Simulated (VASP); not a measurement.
Write the native input for VASP 6.6.1 that does the following.

| Property | Result |
| --- | --- |
| Task | single point |
| Functional | PBEsol |
| Potentials or basis | VASP PAW PBE potentials, release 64 (W_sv, Sn_d) |
| Cutoff | 500 eV |
| k mesh | 13 × 13 × 13 |
| Occupations | gaussian, width 0.05 eV |
| Spin | no spin polarisation |
| Dipole correction | no |
| Further INCAR settings | ALGO = Normal; EDIFF = 1e-06; NBANDS = 21 |

The structure of SnW lies in POSCAR:

```
SnW
1.0
    0.0000000000      2.7457003228      2.7457003228
    2.7457003228      0.0000000000      2.7457003228
    2.7457003228      2.7457003228      0.0000000000
W Sn
1 1
Direct
    0.0000000000      0.0000000000      0.0000000000
    0.5000000000      0.5000000000      0.5000000000
```

These files were run (other wordings do the same):

INCAR

```
SYSTEM = SnW
PREC = Accurate
ENCUT = 500
EDIFF = 1E-6
ISMEAR = 0
SIGMA = 0.05
LREAL = .FALSE.
LASPH = .TRUE.
NELM = 120
ALGO = Normal
ISIF = 2
LWAVE = .FALSE.
LCHARG = .FALSE.
GGA = PS
NBANDS = 21
GGA_COMPAT = .FALSE.
```

KPOINTS

```
regular mesh
0
G
  13 13 13
  0 0 0
```

Potentials or basis: VASP PAW PBE potentials, release 64 (W_sv, Sn_d).

Launch:

```bash
$ cat potpaw_PBE.64/W_sv/POTCAR potpaw_PBE.64/Sn_d/POTCAR > POTCAR
$ mpirun -np 1 vasp_std > vasp.out
```

It gave:

The pressure is -1.2 GPa and the band gap on the k mesh is zero (bands 14 and 15 overlap by 1.15 eV).

Caveat: the PAW data sets were made with another functional, which shifts forces and pressure a little; spin-orbit coupling is left out, which moves the levels of the heavy elements.

Run time: 53 s on 1 thread of Intel Xeon 8481C, on a shared host, peak memory 0.21 GiB.
